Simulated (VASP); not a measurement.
# BAs (F-43m) in VASP: notebook

The runs below take BAs through single point, with PBE+D3(BJ).

All numbers are computed with VASP 6.6.1; they aren't measurements. Logs are shortened: lines on timing, memory, paths and dates and some standing lists are left out, and cuts for length are marked.

### 1 The cell of the first run

The structure is cubic, space group F-43m (No. 216). Conventional cell: a = 4.811 Å, b = 4.811 Å, c = 4.811 Å, α = 90.00°, β = 90.00°, γ = 90.00°. B (site symmetry -43m) has 4 As at 2.08 Å within 2.8 Å. Within 2.8 Å of As (site symmetry -43m) lie 4 B at 2.08 Å.

### 2 Single point, PBE+D3(BJ) (13.92 Å³/atom)

Contents of INCAR:

```
PREC     = Accurate       # precision mode
ENCUT    = 500            # plane-wave cutoff, eV
EDIFF    = 1E-6           # SCF threshold, eV
ISMEAR   = 0              # smearing method
SIGMA    = 0.02           # smearing width, eV
LREAL    = False          # projectors in reciprocal space
LASPH    = True           # aspherical terms in the spheres
NELM     = 120            # most SCF steps
ALGO     = Normal         # electronic algorithm
ISIF     = 2              # what is computed and relaxed
LWAVE    = False          # write WAVECAR
LCHARG   = False          # write CHGCAR
GGA      = PE             # functional
IVDW     = 12             # dispersion correction
NBANDS   = 11             # bands
GGA_COMPAT= False
```

Contents of KPOINTS:

```
Automatic mesh
0
Gamma
  10 10 10
```

Contents of POSCAR:

```
BAs
1.0
    0.0000000000      2.4056733272      2.4056733272
    2.4056733272      0.0000000000      2.4056733272
    2.4056733272      2.4056733272      0.0000000000
B As
1 1
Direct
    0.0000000000      0.0000000000      0.0000000000
    0.2500000000      0.2500000000      0.2500000000
```

Potentials or basis: VASP PAW PBE potentials, release 64 (B, As).

On the command line:

```sh
$ cat potpaw_PBE.64/B/POTCAR potpaw_PBE.64/As/POTCAR > POTCAR
$ mpirun -np 1 vasp_std > vasp.out
```

OUTCAR:

```text
PREC = Accurate
   ENCUT = 500
   EDIFF = 1E-6
   ISMEAR = 0
   LREAL = False
   LASPH = True
   NELM = 120
   ISIF = 2
   GGA = PE
   IVDW = 12
 IVDW          = 12

 ion  position               nearest neighbor table
   1  0.000  0.000  0.000-   2 2.08   2 2.08   2 2.08   2 2.08
   2  0.250  0.250  0.250-   1 2.08   1 2.08   1 2.08   1 2.08

  LATTYP: Found a face centered cubic cell.
 ALAT       =     4.8113466544

  Lattice vectors:

 A1 = (   0.0000000000,   2.4056733272,   2.4056733272)
 A2 = (   2.4056733272,   0.0000000000,   2.4056733272)
 A3 = (   2.4056733272,   2.4056733272,   0.0000000000)

Analysis of symmetry for initial positions (statically):
=====================================================================
 Subroutine PRICEL returns:
 Original cell was already a primitive cell.

 Routine SETGRP: Setting up the symmetry group for a
 face centered cubic supercell.

 Subroutine GETGRP returns: Found 24 space group operations
 (whereof 24 operations were pure point group operations)
 out of a pool of 48 trial point group operations.

The static configuration has the point symmetry T_d .

Analysis of symmetry for dynamics (positions and initial velocities):
=====================================================================
 Subroutine PRICEL returns:
 Original cell was already a primitive cell.

 Routine SETGRP: Setting up the symmetry group for a
 face centered cubic supercell.

 Subroutine GETGRP returns: Found 24 space group operations
 (whereof 24 operations were pure point group operations)
 out of a pool of 48 trial point group operations.

The dynamic configuration has the point symmetry T_d .

 Subroutine INISYM returns: Found 24 space group operations
 (whereof 24 operations are pure point group operations),
 and found     1 'primitive' translations

----------------------------------------------------------------------------------------

                                     Primitive cell

  volume of cell :      27.8445

  direct lattice vectors                    reciprocal lattice vectors
     0.000000000  2.405673327  2.405673327    -0.207842018  0.207842018  0.207842018
     2.405673327  0.000000000  2.405673327     0.207842018 -0.207842018  0.207842018
     2.405673327  2.405673327  0.000000000     0.207842018  0.207842018 -0.207842018

  length of vectors
     3.402135846  3.402135846  3.402135846     0.359992936  0.359992936  0.359992936

  position of ions in fractional coordinates (direct lattice)
     0.000000000  0.000000000  0.000000000
     0.250000000  0.250000000  0.250000000

  ion indices of the primitive-cell ions
   primitive index   ion index
                 1           1
                 2           2

----------------------------------------------------------------------------------------

 KPOINTS: Automatic mesh

Automatic generation of k-mesh.
 Grid dimensions read from file:
 generate k-points for:   10   10   10

 Generating k-lattice:

  Cartesian coordinates                     Fractional coordinates (reciprocal lattice)
    -0.020784202  0.020784202  0.020784202     0.100000000  0.000000000  0.000000000
     0.020784202 -0.020784202  0.020784202     0.000000000  0.100000000  0.000000000
     0.020784202  0.020784202 -0.020784202     0.000000000  0.000000000  0.100000000

  Length of vectors
     0.035999294  0.035999294  0.035999294

  Shift w.r.t. Gamma in fractional coordinates (k-lattice)
     0.000000000  0.000000000  0.000000000

 Subroutine IBZKPT returns following result:
 ===========================================

 Found     47 irreducible k-points:

 Following reciprocal coordinates:
            Coordinates               Weight
  0.000000  0.000000  0.000000      1.000000
  0.100000  0.000000  0.000000      8.000000
  0.200000  0.000000  0.000000      8.000000
  0.300000  0.000000  0.000000      8.000000
  0.400000  0.000000  0.000000      8.000000
  0.500000  0.000000  0.000000      4.000000
[... 16 lines left out ...]
  0.300000  0.300000  0.000000      6.000000
  0.400000  0.300000  0.000000     24.000000
 [... further k-points ...]
   k-points           NKPTS =     47   k-points in BZ     NKDIM =     47   number of bands    NBANDS=     11
   number of dos      NEDOS =    301   number of ions     NIONS =      2
   total plane-waves  NPLWV =  21952
   dimension x,y,z NGX =    28 NGY =   28 NGZ =   28
   dimension x,y,z NGXF=    56 NGYF=   56 NGZF=   56
   ions per type =               1   1
   NGX,Y,Z   is equivalent  to a cutoff of  13.68, 13.68, 13.68 a.u.
   NGXF,Y,Z  is equivalent  to a cutoff of  27.36, 27.36, 27.36 a.u.
 SYSTEM =  unknown system
   PREC   = accura    normal or accurate (medium, high low for compatibility)
   ISTART =      0    job   : 0-new  1-cont  2-samecut
   ICHARG =      2    charge: 1-file 2-atom 10-const
   ISPIN  =      1    spin polarized calculation?
   LNONCOLLINEAR =      F non collinear calculations
   LSORBIT =      F    spin-orbit coupling
   LASPH  =      T    aspherical Exc in radial PAW
   ENCUT  =  500.0 eV  36.75 Ry    6.06 a.u.   6.20  6.20  6.20*2*pi/ulx,y,z
   NELM   =    120;   NELMIN=  2; NELMDL= -5     # of ELM steps
   EDIFF  = 0.1E-05   stopping-criterion for ELM
   LREAL  =      F    real-space projection
   EDIFFG = 0.1E-04   stopping-criterion for IOM
   NSW    =      0    number of steps for IOM
   IBRION =     -1    ionic relax: 0-MD 1-quasi-New 2-CG
   NFREE  =      0    steps in history (QN), initial steepest desc. (CG)
   ISIF   =      2    stress and relaxation
   ISYM   =      2    0-nonsym 1-usesym 2-fastsym
   POTIM  = 0.5000    time-step for ionic-motion
   TEBEG  =    0.0;   TEEND  =   0.0 temperature during run
   PSTRESS=    0.0 pullay stress
   NELECT =       8.0000    total number of electrons
   NUPDOWN=      -1.0000    fix difference up-down
   EMIN   =  10.00;   EMAX   =-10.00  energy-range for DOS
   EFERMI =   0.00;   METHOD = LEGACY
   ISMEAR =     0;   SIGMA  =   0.02  broadening in eV -4-tet -1-fermi 0-gaus
   EFERMI_NEDOS =   21; number of points for ismear=-14 and -15
   IALGO  =     38    algorithm
   IMIX   =      4    mixing-type and parameters
     AMIX     =   0.40;   BMIX     =  1.00
     AMIX_MAG =   1.60;   BMIX_MAG =  1.00
  volume/ion in A,a.u.               =      13.92        93.95
  Fermi-wavevector in a.u.,A,eV,Ry     =   1.080251  2.041379 15.877225  1.166943
  Thomas-Fermi vector in A             =   2.216238
   LORBIT       =      0    0 simple, 1 ext, 2 COOP (PROOUT), +10 PAW based schemes
   GGA     = PE    functional components
   LHFCALC =     F    Hartree Fock is set to
   AEXX    =    0.0000 exact exchange contribution
   IVDW    =    12    specifies the selected vdW correction
   LEPSILON=     F    determine dielectric tensor
   LRPA    =     F    only Hartree local field effects (RPA)
 non-spin polarized calculation
 Gauss-broadening in eV      SIGMA  =   0.02
  energy-cutoff  :      500.00
  volume of cell :       27.84
 maximum number of plane-waves:       725
 NGX is ok and might be reduce to    28

 number of electron       8.0000000 magnetization

 Free energy of the ion-electron system (eV)
  ---------------------------------------------------
  ext. energy  EPLUGINS =         0.00000000
  ---------------------------------------------------
  free energy    TOTEN  =       -11.41329220 eV

  energy without entropy =      -11.41329220  energy(sigma->0) =      -11.41329220

 E-fermi :   6.0210     XC(G=0): -10.4914

 val. band max:        5.8912494754   @ k =   0.0000   0.0000   0.0000
 cond. band min:       7.0887125071   @ k =   0.4000   0.4000   0.0000
 fundamental gap:      1.1974630316
 Fermi energy:         6.0210221074

 k-point     1 :       0.0000    0.0000    0.0000
  band No.  band energies     occupation
      1      -9.3156      2.00000
      2       5.8912      2.00000
      3       5.8912      2.00000
      4       5.8912      2.00000
      5       9.1411      0.00000
      6       9.1411      0.00000
      7       9.1411      0.00000
      8      10.3063      0.00000
      9      15.3709      0.00000
     10      18.7554      0.00000
     11      18.7554      0.00000

 k-point     2 :       0.1000    0.0000    0.0000
  band No.  band energies     occupation
      1      -9.1547      2.00000
      2       4.5081      2.00000
      3       5.5971      2.00000
      4       5.5971      2.00000
      5       9.2409      0.00000
      6       9.5292      0.00000
      7       9.5292      0.00000
      8      11.2292      0.00000
      9      16.0008      0.00000
     10      17.7144      0.00000
     11      17.7144      0.00000

 k-point     3 :       0.2000    0.0000    0.0000
  band No.  band energies     occupation
      1      -8.6803      2.00000
      2       2.1776      2.00000
      3       5.0346      2.00000
      4       5.0346      2.00000
      5       8.9935      0.00000
      6      10.2347      0.00000
      7      10.2347      0.00000
      8      12.8975      0.00000
      9      16.9960      0.00000
     10      17.0054      0.00000
     11      17.0054      0.00000

 k-point     4 :       0.3000    0.0000    0.0000
  band No.  band energies     occupation
      1      -7.9298      2.00000
      2      -0.0731      2.00000
      3       4.5360      2.00000
      4       4.5360      2.00000
      5       8.7106      0.00000
      6      10.6413      0.00000
      7      10.6413      0.00000
      8      14.2168      0.00000
      9      17.1151      0.00000
     10      17.4327      0.00000
     11      17.4327      0.00000
[... 239 lines left out ...]
 k-point    22 :      -0.2000    0.2000    0.0000
  band No.  band energies     occupation
      1      -7.6719      2.00000
      2       0.4766      2.00000
      3       1.9085      2.00000
      4       4.6242      2.00000
      5       9.7429      0.00000
      6      10.9524      0.00000
      7      11.8133      0.00000
      8      12.7908      0.00000
      9      15.7454      0.00000
     10      18.3783      0.00000
     11      19.8510      0.00000

 k-point    23 :       0.3000    0.3000    0.0000
  band No.  band energies     occupation
      1      -7.4399      2.00000
      2       0.7079      2.00000
      3       2.7738      2.00000
      4       2.7738      2.00000
      5       7.3017      0.00000
      6       9.5358      0.00000
      7      14.2092      0.00000
      8      14.2092      0.00000
      9      16.6986      0.00000
     10      20.7105      0.00000
     11      20.8748      0.00000

 k-point    24 :       0.4000    0.3000    0.0000
  band No.  band energies     occupation
      1      -6.7301      2.00000
      2      -0.5092      2.00000
      3       2.0036      2.00000
      4       2.4825      2.00000
      5       7.5985      0.00000
      6       9.2788      0.00000
      7      14.5750      0.00000
      8      14.8193      0.00000
      9      17.7582      0.00000
     10      21.4357      0.00000
     11      21.6236      0.00000

 [... further k-points ...]

------------------------ aborting loop because EDIFF is reached ----------------------------------------

 Edisp (eV)   -0.64581

 E8    (eV) :    -0.2568

  FORCE on cell =-STRESS in cart. coord.  units (eV):
  Direction    XX          YY          ZZ          XY          YZ          ZX
  --------------------------------------------------------------------------------------
  -------------------------------------------------------------------------------------
  Total      -0.56936    -0.56936    -0.56936    -0.00000     0.00000     0.00000
  in kB     -32.76094   -32.76094   -32.76094    -0.00000     0.00000     0.00000
  external pressure =      -32.76 kB  Pullay stress =        0.00 kB

 VOLUME and BASIS-vectors are now :
 -----------------------------------------------------------------------------
  energy-cutoff  :      500.00
  volume of cell :       27.84
      direct lattice vectors                 reciprocal lattice vectors
     0.000000000  2.405673327  2.405673327    -0.207842018  0.207842018  0.207842018
     2.405673327  0.000000000  2.405673327     0.207842018 -0.207842018  0.207842018
     2.405673327  2.405673327  0.000000000     0.207842018  0.207842018 -0.207842018

 POSITION                                       TOTAL-FORCE (eV/Angst)
 -----------------------------------------------------------------------------------
      0.00000      0.00000      0.00000         0.000000     -0.000000     -0.000000
      1.20284      1.20284      1.20284        -0.000000      0.000000      0.000000
 -----------------------------------------------------------------------------------
    total drift:                               -0.000000     -0.000000     -0.000000

  FREE ENERGIE OF THE ION-ELECTRON SYSTEM (eV)
  ---------------------------------------------------
  free  energy   TOTEN  =       -12.0591009721 eV

  energy  without entropy=      -12.0591009721  energy(sigma->0) =      -12.05910097
```

It took 21 s on 1 thread of Intel Xeon (Emerald Rapids), shared host; peak memory 0.17 GiB.

Results:

```
Free energy                : -12.0591 eV
Pressure                   : -3.3 GPa
Band gap on the k mesh     : 1.20 eV (least direct gap 3.25 eV)
Dispersion energy per atom : -0.323 eV
```

Caveat: the cell stands under tension. A k mesh can miss the band edges.

(Continued in part 2 of 2.)
